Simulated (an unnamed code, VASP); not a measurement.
Cs3O2 in VASP and in the unnamed code

```
Cs O
1.0
     3.65715    2.11146    6.65656
    -3.65715    2.11146    6.65656
     0.00000   -4.22291    6.65656
Cs O
6 4
Direct
  0.05625 0.44375 0.75000
  0.75000 0.05625 0.44375
  0.44375 0.75000 0.05625
  0.94375 0.55625 0.25000
  0.25000 0.94375 0.55625
  0.55625 0.25000 0.94375
  0.85218 0.85218 0.85218
  0.64782 0.64782 0.64782
  0.14782 0.14782 0.14782
  0.35218 0.35218 0.35218
```

Alike in both runs: task single point; functional PBE; k mesh 3 × 3 × 3; occupations gaussian, width 0.1 eV; no spin polarisation.

```csv
,VASP,unnamed code
version,VASP 6.6.1,unnamed code
potentials or method,"VASP PAW PBE potentials, release 64 (Cs_sv, O)","scalar-relativistic, plane waves, PAW"
plane-wave cutoff (eV),600,420
valence electrons in the cell,78,78
```

```csv
,VASP,unnamed code,unnamed code less VASP
gap on the k mesh at the Fermi level (eV),none,none,-
pressure (GPa),1.2,1.1,-0.14
"traceless stress, the component that is largest in VASP (GPa)",-0.37,-0.33,+0.038
rms of the force components (eV/Å),0.021,0.017,-0.0042
```

Atom by atom the forces differ by 0.004 eV/Å (rms over components). A gap of «none» marks a metal or a gap that the smearing closes.

Spin-orbit coupling is off throughout.

Cost of the runs:

- unnamed code: 6.2 s of wall time on 1 thread of an Arm Neoverse V2, started by `dft run input.yaml --threads 1 --pin off --max-ram 2560MiB --backend cpu --events-out ev --progress --plain --runs-dir out`.

Each run was timed once on a host shared with other jobs, which can slow it. A run may also have computed things that aren't shown. The unnamed code was a development build.
